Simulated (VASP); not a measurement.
Wanted: the native input for a VASP 6.6.1 run.

| Item | Value |
| --- | --- |
| Task | single point |
| Functional | PBEsol |
| Potentials or basis | VASP PAW PBE potentials, release 64 (Mg, S) |
| Cutoff | 600 eV |
| k mesh | 6 × 6 × 6 |
| Occupations | gaussian, width 0.02 eV |
| Spin | no spin polarisation |
| Dipole correction | no |
| Further INCAR settings | ALGO = Normal; EDIFF = 1e-06; NBANDS = 11 |

The structure of MgS lies in POSCAR:

```
MgS
1.0
    0.0000000000      2.8539585547      2.7979399362
    2.8539585547      0.0000000000      2.7979399362
    2.8539585547      2.8539585547      0.0000000000
Mg S
1 1
Direct
    0.0000000000      0.0000000000      0.0000000000
    0.2500000000      0.2500000000      0.2500000000
```

This cell differs from its parent crystal: strained cell.

One way to write it, as run:

INCAR

```
SYSTEM = MgS
PREC = Accurate ; ENCUT = 600
EDIFF = 1E-6 ; ISMEAR = 0
SIGMA = 0.02 ; LREAL = .FALSE.
LASPH = .TRUE. ; NELM = 120
ALGO = Normal ; ISIF = 2
LWAVE = .FALSE. ; LCHARG = .FALSE.
GGA = PS ; NBANDS = 11
GGA_COMPAT = .FALSE.
```

KPOINTS

```
regular mesh
0
G
  6 6 6
  0 0 0
```

Potentials or basis: VASP PAW PBE potentials, release 64 (Mg, S).

The run is started by

```console
$ cat potpaw_PBE.64/Mg/POTCAR potpaw_PBE.64/S/POTCAR > POTCAR
$ mpirun -np 1 vasp_std > vasp.out
```

It gave:

```
Pressure               : -0.6 GPa
Band gap on the k mesh : 3.24 eV
```

Caveat: the cell differs from its parent crystal (strained cell); the PAW data sets were made with another functional, which shifts forces and pressure a little.

Run time: 9.4 s on 1 thread of Intel Xeon 8481C, on a shared host, peak memory 0.18 GiB.
